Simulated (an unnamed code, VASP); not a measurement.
**Two plane-wave programs on Se**

Contents of INCAR:

```
  ALGO = Normal
  EDIFF = 1E-7
  EDIFFG = -0.005
  ENCUT = 600
  GGA = PE
  IBRION = 2
  ISIF = 3
  ISMEAR = 0
  LASPH = True
  LCHARG = False
  LREAL = False
  LWAVE = False
  NELM = 60
  NSW = 100
  PREC = Accurate
  SIGMA = 0.02
```

The input KPOINTS:

```
k-points
0
Gamma
  6 6 6
```

File POSCAR:

```
Se
1.0
    4.5257155738      0.0000000000      0.0000000000
   -2.2628577869      3.9193846572      0.0000000000
    0.0000000000      0.0000000000      5.0436524507
Se
3
Direct
    0.2185979062      0.0000000000      0.3333333333
    0.0000000000      0.2185979062      0.6666666667
    0.7814020938      0.7814020938      0.0000000000
```

Input for the unnamed code:

```yaml
crystal:
  lattice:
    - [4.5257155708, 0.0, 0.0]
    - [-2.2628577854, 3.9193846546, 0.0]
    - [0.0, 0.0, 5.0436524412]
  atoms:
    - { symbol: Se, position: [0.2185979076, 0.0, 0.3333333333] }
    - { symbol: Se, position: [0.0, 0.2185979076, 0.6666666667] }
    - { symbol: Se, position: [0.7814020924, 0.7814020924, 0.0] }
basis:
  ecutwfc: 420
kpoints:
  mp_grid: { grid: [6, 6, 6] }
hamiltonian:
  xc: pbe
scf:
  occupations: { method: gaussian, width: 0.02 }
output:
  forces: true
  stress: true
  eigenvalues: true
  write_density: true
  write_potential: true
  elf: true
  volumetric_format: npy
relax:
  adjacent_minimum: "off"
  f_tol: 0.005
  max_steps: 80
  cell: { stress_tol: 0.05 }
```

Alike in both runs: task relaxation of cell and atoms; functional PBE; k mesh 6 × 6 × 6; occupations gaussian, width 0.02 eV; no spin polarisation.

|  | VASP | unnamed code |
| --- | --- | --- |
| version | VASP 6.6.1 | unnamed code |
| potentials or method | VASP PAW PBE potentials, release 64 (Se) | scalar-relativistic, plane waves, PAW |
| plane-wave cutoff (eV) | 600 | 420 |
| valence electrons in the cell | 18 | 48 |

```tsv
	VASP	unnamed code	unnamed code less VASP
gap on the k mesh at the Fermi level, each at its own relaxed structure (eV)	1.02	1.03	+0.013
relaxed volume (Å³/atom)	29.86	29.82	-0.041
relaxed length of the cell vector where the two differ most in proportion (Å)	5.046	5.044	-0.0028
```

VASP's potentials hold 18 valence electrons a cell and the unnamed code's 48, so a difference there can come from the potentials and not from the codes.

Time and hardware:

|  | unnamed code | VASP |
| --- | --- | --- |
| wall time | 22 s | not given |
| run on | 1 thread | 1 core |
| processor | Arm Neoverse V1 | Intel Xeon Platinum 8488C (Sapphire Rapids) |
| launch command | `dft run input.yaml --threads 1 --pin off --max-ram 2560MiB --backend cpu --events-out ev --progress --plain --runs-dir out` | `mpirun -np 1 vasp_std > vasp.out` |

Each time is that of a single run on a shared host, so it is rough. The unnamed code's time covers its whole relaxation, of 2 steps. The unnamed code was a development build. These times show the scale of the cost.
